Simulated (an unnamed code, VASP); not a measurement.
Two plane-wave programs on CuAu

The input INCAR:

```
PREC = Accurate
ENCUT = 600
EDIFF = 1E-7
ISMEAR = 0
SIGMA = 0.1
LREAL = False
LASPH = True
NELM = 60
ALGO = Fast
ISIF = 3
LWAVE = False
LCHARG = False
GGA = PE
IBRION = 2
NSW = 100
EDIFFG = -0.01
```

File KPOINTS:

```
regular mesh
0
Gamma
  18 18 18
```

The input POSCAR:

```
CuAu
1.0
    3.1038119163      0.0000000000      0.0000000000
    0.0000000000      3.1038119163      0.0000000000
    0.0000000000      0.0000000000      3.1038119163
Cu Au
1 1
Direct
    0.5000000000      0.5000000000      0.5000000000
    0.0000000000      0.0000000000      0.0000000000
```

Input for the unnamed code:

```yaml
crystal:
  lattice:
    - [3.1038119163, 0.0, 0.0]
    - [0.0, 3.1038119163, 0.0]
    - [0.0, 0.0, 3.1038119163]
  atoms:
    - { symbol: Cu, position: [0.5, 0.5, 0.5] }
    - { symbol: Au, position: [0.0, 0.0, 0.0] }
basis:
  ecutwfc: 420
kpoints:
  mp_grid: { grid: [18, 18, 18] }
hamiltonian:
  xc: pbe
scf:
  occupations: { method: gaussian, width: 0.1 }
output:
  forces: true
  stress: true
  eigenvalues: true
relax:
  adjacent_minimum: "off"
  f_tol: 0.01
  max_steps: 80
  cell: { stress_tol: 0.05 }
```

Alike in both runs: task relaxation of cell and atoms; functional PBE; k mesh 18 × 18 × 18; occupations gaussian, width 0.1 eV; no spin polarisation.

|  | VASP | unnamed code |
| --- | --- | --- |
| version | VASP 6.6.1 | unnamed code |
| potentials or method | VASP PAW PBE potentials, release 64 (Cu, Au) | scalar-relativistic, plane waves, PAW |
| plane-wave cutoff (eV) | 600 | 420 |
| valence electrons in the cell | 22 | 38 |

```tsv
	VASP	unnamed code	unnamed code less VASP
gap on the k mesh at the Fermi level, each at its own relaxed structure (eV)	none	none	-
relaxed volume (Å³/atom)	14.99	14.98	-0.011
relaxed length of the cell vector where the two differ most in proportion (Å)	3.107	3.106	-0.0008
```

A gap of «none» marks a metal or a gap that the smearing closes. VASP's potentials hold 22 valence electrons a cell and the unnamed code's 38, so a difference there can come from the potentials and not from the codes.

Spin-orbit coupling is off throughout.

How long it took:

- unnamed code: 35 s of wall time on 1 thread of an Arm Neoverse V2, started by `dft run input.yaml --threads 1 --pin off --max-ram 2560MiB --backend cpu --events-out ev --progress --plain --runs-dir out`.

Each time is that of a single run on a shared host, so it is rough. The unnamed code's time covers its whole relaxation, of 4 steps. The unnamed code was a development build.
